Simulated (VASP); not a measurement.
# Ag20Pb in VASP: single point with LDA

Aim: the single point of Ag20Pb with LDA.

Program: VASP 6.6.1. These are calculated values, not measurements. Logs are shortened: lines on timing, memory, paths and dates and some standing lists are left out, and cuts for length are marked.

## (1) The cell of the first run

The cell holds a slab with vacuum, 21 atoms: a = 4.911 Å, b = 4.911 Å, c = 25.714 Å, α = 90.00°, β = 90.00°, γ = 60.00°.

## (2) Single point, LDA

Contents of INCAR:

```
SYSTEM = Ag20Pb
PREC = Accurate
ENCUT = 400
EDIFF = 1E-6
ISMEAR = 0
SIGMA = 0.1
LREAL = .FALSE.
LASPH = .TRUE.
NELM = 120
ALGO = Normal
ISIF = 2
LWAVE = .FALSE.
LCHARG = .FALSE.
NBANDS = 133
GGA_COMPAT = .FALSE.
NELMDL = -8
```

Contents of KPOINTS:

```
Automatic mesh
0
G
  7 7 1
  0 0 0
```

Contents of POSCAR:

```
Ag20Pb
1.0
    4.2532472888      2.4556134671      0.0000000000
    0.0000000000      4.9112269343      0.0000000000
    0.0000000000      0.0000000000     25.7141432998
Ag Pb
20 1
Direct
    0.0000000000      0.0000000000      0.2318982098
    0.3337161582      0.0000000000      0.3208697908
    0.0000000000      0.3333450529      0.4100621157
    0.0000000000      0.0000000000      0.4999185620
    0.3345609072      0.0000000000      0.5893154599
    0.0000000000      0.3314195235      0.6788966767
    0.3333333333      0.3333333333      0.2317098633
    0.6662838418      0.3337161582      0.3208697908
    0.3333450529      0.6666549471      0.4100621157
    0.3333333333      0.3333333333      0.4996708239
    0.6654390928      0.3345609072      0.5893154599
    0.3314195235      0.6685804765      0.6788966767
    0.3333333333      0.3333333333      0.7682602280
    0.6666666667      0.6666666667      0.2317098633
    0.0000000000      0.6662838418      0.3208697908
    0.6666549471      0.0000000000      0.4100621157
    0.6666666667      0.6666666667      0.4996708239
    0.0000000000      0.6654390928      0.5893154599
    0.6685804765      0.0000000000      0.6788966767
    0.6666666667      0.6666666667      0.7682602280
    0.0000000000      0.0000000000      0.7867955886
```

Potentials or basis: VASP PAW LDA potentials, release 64 (Ag, Pb_d).

Launch:

```
$ cat potpaw_LDA.64/Ag/POTCAR potpaw_LDA.64/Pb_d/POTCAR > POTCAR
$ mpirun -np 1 vasp_std > vasp.out
```

OUTCAR:

```text
SYSTEM = Ag20Pb
   PREC = Accurate
   ENCUT = 400
   EDIFF = 1E-6
   ISMEAR = 0
   LREAL = .FALSE.
   LASPH = .TRUE.
   NELM = 120
   ISIF = 2
   NELMDL = -8

 ion  position               nearest neighbor table
   1  0.000  0.000  0.232-   2 2.81   8 2.81  15 2.81  14 2.84   7 2.84  14 2.84   7 2.84   7 2.84
                            14 2.84
   2  0.334  0.000  0.321-   1 2.81   7 2.82  14 2.82  16 2.82   3 2.82   9 2.82  15 2.83   8 2.83
                            15 2.83   8 2.83   8 2.84  15 2.84
   3  0.000  0.333  0.410-  15 2.82   8 2.82   2 2.82  10 2.83  17 2.83   4 2.83   9 2.84  16 2.84
                             9 2.84  16 2.84  16 2.84   9 2.84
   4  0.000  0.000  0.500-   5 2.83  11 2.83  18 2.83  16 2.83   9 2.83   3 2.83  17 2.84  10 2.84
                            17 2.84  10 2.84  10 2.84  17 2.84
   5  0.335  0.000  0.589-   6 2.83  12 2.83  10 2.83  17 2.83   4 2.83  19 2.83  18 2.83  11 2.83
                            18 2.83  11 2.83  11 2.85  18 2.85
   6  0.000  0.331  0.679-  19 2.82  12 2.82  13 2.82  20 2.82  11 2.83   5 2.83  18 2.83  19 2.84
                            12 2.84  12 2.84  19 2.84  21 3.22
   7  0.333  0.333  0.232-   2 2.82  15 2.82   8 2.82  14 2.84  14 2.84  14 2.84   1 2.84   1 2.84
                             1 2.84
   8  0.666  0.334  0.321-   1 2.81   7 2.82  14 2.82   9 2.82   3 2.82  16 2.82  15 2.83  15 2.83
                             2 2.83   2 2.83   2 2.84  15 2.84
   9  0.333  0.667  0.410-   8 2.82  15 2.82   2 2.82  17 2.83  10 2.83   4 2.83   3 2.84   3 2.84
[... 11 lines left out ...]
  15  0.000  0.666  0.321-   1 2.81  14 2.82   7 2.82   3 2.82   9 2.82  16 2.82   8 2.83   2 2.83
                             8 2.83   2 2.83   2 2.84   8 2.84
  16  0.667  0.000  0.410-   2 2.82  15 2.82   8 2.82  17 2.83  10 2.83   4 2.83   3 2.84   9 2.84
                             3 2.84   9 2.84   9 2.84   3 2.84
  17  0.667  0.667  0.500-  18 2.83   5 2.83  11 2.83  16 2.83   3 2.83   9 2.83  10 2.84  10 2.84
                            10 2.84   4 2.84   4 2.84   4 2.84
  18  0.000  0.665  0.589-  12 2.83  19 2.83  17 2.83  10 2.83   4 2.83   6 2.83  11 2.83   5 2.83
                            11 2.83   5 2.83   5 2.85  11 2.85
  19  0.669  0.000  0.679-  12 2.82   6 2.82  20 2.82  13 2.82  18 2.83  11 2.83   5 2.83   6 2.84
                            12 2.84  12 2.84   6 2.84  21 3.22
  20  0.667  0.667  0.768-  19 2.82   6 2.82  12 2.82  13 2.84  13 2.84  13 2.84  21 2.88  21 2.88
                            21 2.88
  21  0.000  0.000  0.787-  13 2.88  20 2.88  20 2.88  13 2.88  13 2.88  20 2.88  19 3.22  12 3.22
                             6 3.22

  LATTYP: Found a hexagonal cell.
 ALAT       =     4.9112269343
 C/A-ratio  =     5.2357880513

  Lattice vectors:

 A1 = (   0.0000000000,  -4.9112269343,   0.0000000000)
 A2 = (   4.2532472888,   2.4556134671,   0.0000000000)
 A3 = (   0.0000000000,   0.0000000000,  25.7141432998)

Analysis of symmetry for initial positions (statically):
=====================================================================
 Subroutine PRICEL returns:
 Original cell was already a primitive cell.

 Routine SETGRP: Setting up the symmetry group for a
 hexagonal supercell.

 Subroutine GETGRP returns: Found  6 space group operations
 (whereof  6 operations were pure point group operations)
 out of a pool of 24 trial point group operations.

The static configuration has the point symmetry C_3v.

Analysis of symmetry for dynamics (positions and initial velocities):
=====================================================================
 Subroutine PRICEL returns:
 Original cell was already a primitive cell.

 Routine SETGRP: Setting up the symmetry group for a
 hexagonal supercell.

 Subroutine GETGRP returns: Found  6 space group operations
 (whereof  6 operations were pure point group operations)
 out of a pool of 24 trial point group operations.

The dynamic configuration has the point symmetry C_3v.

 Subroutine INISYM returns: Found  6 space group operations
 (whereof  6 operations are pure point group operations),
 and found     1 'primitive' translations

----------------------------------------------------------------------------------------

                                     Primitive cell

  volume of cell :     537.1341

  direct lattice vectors                    reciprocal lattice vectors
     4.253247289  2.455613467  0.000000000     0.235114474  0.000000000  0.000000000
     0.000000000  4.911226934  0.000000000    -0.117557237  0.203615107  0.000000000
     0.000000000  0.000000000 25.714143300     0.000000000  0.000000000  0.038889104

  length of vectors
     4.911226934  4.911226934 25.714143300     0.235114474  0.235114474  0.038889104

[... 58 lines left out ...]
     0.033587782  0.000000000  0.000000000     0.142857143  0.000000000  0.000000000
    -0.016793891  0.029087872  0.000000000     0.000000000  0.142857143  0.000000000
     0.000000000  0.000000000  0.038889104     0.000000000  0.000000000  1.000000000

  Length of vectors
     0.033587782  0.033587782  0.038889104

  Shift w.r.t. Gamma in fractional coordinates (k-lattice)
     0.000000000  0.000000000  0.000000000

 Subroutine IBZKPT returns following result:
 ===========================================

 Found      8 irreducible k-points:

 Following reciprocal coordinates:
            Coordinates               Weight
  0.000000  0.000000  0.000000      1.000000
  0.142857  0.000000  0.000000      6.000000
  0.285714  0.000000  0.000000      6.000000
  0.428571  0.000000  0.000000      6.000000
  0.285714  0.142857  0.000000      6.000000
  0.428571  0.142857  0.000000     12.000000
 -0.428571  0.142857  0.000000      6.000000
 -0.428571  0.285714  0.000000      6.000000
   k-points           NKPTS =      8   k-points in BZ     NKDIM =      8   number of bands    NBANDS=    133
   number of dos      NEDOS =    301   number of ions     NIONS =     21
   total plane-waves  NPLWV = 172032
   dimension x,y,z NGX =    32 NGY =   32 NGZ =  168
   dimension x,y,z NGXF=    64 NGYF=   64 NGZF=  336
   ions per type =              20   1
   NGX,Y,Z   is equivalent  to a cutoff of  10.83, 10.83, 10.86 a.u.
   NGXF,Y,Z  is equivalent  to a cutoff of  21.66, 21.66, 21.72 a.u.
 SYSTEM =  Ag20Pb
   PREC   = accura    normal or accurate (medium, high low for compatibility)
   ISTART =      0    job   : 0-new  1-cont  2-samecut
   ICHARG =      2    charge: 1-file 2-atom 10-const
   ISPIN  =      1    spin polarized calculation?
   LNONCOLLINEAR =      F non collinear calculations
   LSORBIT =      F    spin-orbit coupling
   LASPH  =      T    aspherical Exc in radial PAW
   ENCUT  =  400.0 eV  29.40 Ry    5.42 a.u.   8.01  8.01 41.93*2*pi/ulx,y,z
   NELM   =    120;   NELMIN=  2; NELMDL= -8     # of ELM steps
   EDIFF  = 0.1E-05   stopping-criterion for ELM
   LREAL  =      F    real-space projection
   EDIFFG = 0.1E-04   stopping-criterion for IOM
   NSW    =      0    number of steps for IOM
   IBRION =     -1    ionic relax: 0-MD 1-quasi-New 2-CG
   NFREE  =      0    steps in history (QN), initial steepest desc. (CG)
   ISIF   =      2    stress and relaxation
   ISYM   =      2    0-nonsym 1-usesym 2-fastsym
   POTIM  = 0.5000    time-step for ionic-motion
   TEBEG  =    0.0;   TEEND  =   0.0 temperature during run
   PSTRESS=    0.0 pullay stress
   NELECT =     234.0000    total number of electrons
   NUPDOWN=      -1.0000    fix difference up-down
   EMIN   =  10.00;   EMAX   =-10.00  energy-range for DOS
   EFERMI =   0.00;   METHOD = LEGACY
   ISMEAR =     0;   SIGMA  =   0.10  broadening in eV -4-tet -1-fermi 0-gaus
   EFERMI_NEDOS =   21; number of points for ismear=-14 and -15
   IALGO  =     38    algorithm
   IMIX   =      4    mixing-type and parameters
     AMIX     =   0.40;   BMIX     =  1.00
     AMIX_MAG =   1.60;   BMIX_MAG =  1.00
  volume/ion in A,a.u.               =      25.58       172.61
  Fermi-wavevector in a.u.,A,eV,Ry     =   1.241040  2.345226 20.955435  1.540181
  Thomas-Fermi vector in A             =   2.375455
   LORBIT       =      0    0 simple, 1 ext, 2 COOP (PROOUT), +10 PAW based schemes
   GGA     = CA    functional components
   LHFCALC =     F    Hartree Fock is set to
   AEXX    =    0.0000 exact exchange contribution
   IVDW    =     0    specifies the selected vdW correction
   LEPSILON=     F    determine dielectric tensor
   LRPA    =     F    only Hartree local field effects (RPA)
 non-spin polarized calculation
 Gauss-broadening in eV      SIGMA  =   0.10
  energy-cutoff  :      400.00
  volume of cell :      537.13
 maximum number of plane-waves:      9774
   NGX = 17   NGY = 17   NGZ = 83

 number of electron     233.9999936 magnetization

 Free energy of the ion-electron system (eV)
  ---------------------------------------------------
  ext. energy  EPLUGINS =         0.00000000
  ---------------------------------------------------
  free energy    TOTEN  =       -77.39355462 eV

  energy without entropy =      -77.36300194  energy(sigma->0) =      -77.37827828

 E-fermi :   4.2284     XC(G=0):  -8.9181

 val. band max:        4.1627431358   @ k =   0.2857   0.0000   0.0000
 cond. band min:       4.2470318305   @ k =   0.2857   0.1429   0.0000
 fundamental gap:      0.0842886946
 Fermi energy:         4.2284342618

 k-point     1 :       0.0000    0.0000    0.0000
  band No.  band energies     occupation
      1     -12.5438      2.00000
      2     -12.4818      2.00000
      3     -12.4818      2.00000
      4     -12.4675      2.00000
      5     -12.4675      2.00000
      6      -5.6659      2.00000
[... 1045 lines left out ...]
    128       8.1573      0.00000
    129       8.7996      0.00000
 [bands above 129 left out]

------------------------ aborting loop because EDIFF is reached ----------------------------------------

  FORCE on cell =-STRESS in cart. coord.  units (eV):
  Direction    XX          YY          ZZ          XY          YZ          ZX
  --------------------------------------------------------------------------------------
  -------------------------------------------------------------------------------------
  Total       -3.3332292     -3.3332292     -0.6009249      0.0000000      0.0000000      0.0000000
  in kB       -9.9424421     -9.9424421     -1.7924541      0.0000000      0.0000000      0.0000000
  external PRESSURE =      -7.2257794 kB  Pullay stress =       0.0000000 kB

 VOLUME and BASIS-vectors are now :
 -----------------------------------------------------------------------------
  energy-cutoff  :      400.00
  volume of cell :      537.13
      direct lattice vectors                 reciprocal lattice vectors
     4.253247289  2.455613467  0.000000000     0.235114474  0.000000000  0.000000000
     0.000000000  4.911226934  0.000000000    -0.117557237  0.203615107  0.000000000
     0.000000000  0.000000000 25.714143300     0.000000000  0.000000000  0.038889104

 POSITION                                       TOTAL-FORCE (eV/Angst)
 -----------------------------------------------------------------------------------
      0.00000      0.00000      5.96306         0.000000     -0.000000     -0.008149
      1.41938      0.81948      8.25089        -0.000081     -0.000047     -0.001224
      0.00000      1.63713     10.54440         0.000000      0.000424     -0.001033
      0.00000      0.00000     12.85498         0.000000     -0.000000     -0.001049
      1.42297      0.82155     15.15374        -0.001179     -0.000681      0.000469
      0.00000      1.62768     17.45725         0.000000      0.001582     -0.000762
[... 13 lines left out ...]
      2.83550      4.91123     19.75515         0.000000     -0.000000      0.014985
      0.00000      0.00000     20.23177         0.000000     -0.000000     -0.000823
 -----------------------------------------------------------------------------------
    total drift:                               -0.000001      0.000001     -0.002644

  FREE ENERGIE OF THE ION-ELECTRON SYSTEM (eV)
  ---------------------------------------------------
  free  energy   TOTEN  =       -77.3935546228 eV

  energy  without entropy=      -77.3630019352  energy(sigma->0) =      -77.37827828
```

Run time: 23 min. Hardware: 1 thread of Intel Xeon 8259CL, shared host; peak memory 0.49 GiB.

Results:

- Free energy: -77.3936 eV
- Largest force: 0.015 eV/Å
- Band gap on the k mesh: zero (bands 117 and 118 overlap by 4.28 eV)

Forces on the atoms (eV/Å):
```
Ag   0.000  0.000 -0.008
Ag   0.000  0.000 -0.001
Ag   0.000  0.000 -0.001
Ag   0.000  0.000 -0.001
Ag  -0.001 -0.001  0.000
Ag   0.000  0.002 -0.001
Ag   0.000  0.000 -0.007
Ag   0.000  0.000 -0.001
Ag   0.000  0.000 -0.001
Ag   0.000  0.000  0.001
Ag   0.001 -0.001  0.000
Ag   0.001 -0.001 -0.001
Ag   0.000  0.000  0.015
Ag   0.000  0.000 -0.007
Ag   0.000  0.000 -0.001
Ag   0.000  0.000 -0.001
Ag   0.000  0.000  0.001
Ag   0.000  0.001  0.000
Ag  -0.001 -0.001 -0.001
Ag   0.000  0.000  0.015
Pb   0.000  0.000 -0.001
```

Caveat: there is no dipole correction, which matters where the two faces differ; spin-orbit coupling is left out, which moves the levels of the heavy elements.

The gap in the log of VASP goes by the Fermi energy; the results here count the filled bands.